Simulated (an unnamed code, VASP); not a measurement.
**C in VASP and in the unnamed code**

```
CELL_PARAMETERS angstrom
1.23277 -2.16616 0.00000
1.23277 2.16616 0.00000
0.00000 0.00000 6.79898
ATOMIC_POSITIONS crystal
C 0.08331 0.91669 0.75000
C 0.58331 0.41669 0.25000
C 0.91669 0.08331 0.25000
C 0.41669 0.58331 0.75000
```

Change from the starting cell: strain +0.0150 x Voigt [0, 1, 0, 0, 0, 0], atoms carried along.

Alike in both runs: task single point; functional PBE; dispersion D3(BJ); k mesh 22 × 22 × 8; occupations gaussian, width 0.15 eV; no spin polarisation.

|  | VASP | unnamed code |
| --- | --- | --- |
| version | VASP 6.6.1 | unnamed code |
| potentials or method | VASP PAW PBE potentials, release 64 (C) | scalar-relativistic, plane waves, PAW |
| plane-wave cutoff (eV) | 520 | 420 |
| valence electrons in the cell | 16 | 16 |

|  | VASP | unnamed code | unnamed code less VASP |
| --- | --- | --- | --- |
| gap on the k mesh at the Fermi level (eV) | none | none | - |
| pressure (GPa) | -5.7 | -6.1 | -0.42 |
| traceless stress, the component that is largest in VASP (GPa) | -9.34 | -9.57 | -0.232 |
| rms of the force components (eV/Å) | 0.080 | 0.078 | -0.0018 |

Atom by atom the forces differ by 0.002 eV/Å (rms over components). A gap of «none» marks a metal or a gap that the smearing closes.

Cost of the runs:

- unnamed code: 8 s of wall time on 1 thread of an AMD EPYC 9R45 (Zen 5), started by `dft run input.yaml --threads 1 --pin off --max-ram 2560MiB --backend cpu --events-out ev --progress --plain --runs-dir out`.

Each run was timed once on a host shared with other jobs, which can slow it. A run may also have computed things that aren't shown. The unnamed code was a development build. These times show the scale of the cost.
